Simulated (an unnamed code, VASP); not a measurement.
**One calculation of Zn, two programs**

```
CELL_PARAMETERS angstrom
2.57610 0.00000 0.00000
-1.28805 2.23097 0.00000
0.00000 0.00000 3.03745
ATOMIC_POSITIONS crystal
Zn 0.00000 0.00000 0.50000
```

Alike in both runs: functional PBE; k mesh 24 × 24 × 18; occupations gaussian, width 0.1 eV; no spin polarisation.

The unnamed code relaxed the structure, and its values are those at the end. VASP's run is a single point on that final structure, the one shown.

|  | VASP | unnamed code |
| --- | --- | --- |
| version | VASP 6.6.1 | unnamed code |
| potentials or method | VASP PAW PBE potentials, release 64 (Zn) | scalar-relativistic, plane waves, PAW |
| plane-wave cutoff (eV) | 520 | 420 |
| valence electrons in the cell | 12 | 12 |

```tsv
	VASP	unnamed code	unnamed code less VASP
gap on the k mesh at the Fermi level (eV)	none	none	-
pressure (GPa)	0.3	0.0	-0.29
```

A gap of «none» marks a metal or a gap that the smearing closes.

Time and hardware:

- unnamed code: 31 s of wall time on 1 thread of an Arm Neoverse V1, started by `dft run input.yaml --threads 1 --pin off --max-ram 2560MiB --backend cpu --events-out ev --progress --plain --runs-dir out`.

Each run was timed once on a shared host, so it is rough. The unnamed code's time covers its whole relaxation, of 4 steps. The unnamed code was a development build. These times show the scale of the cost.
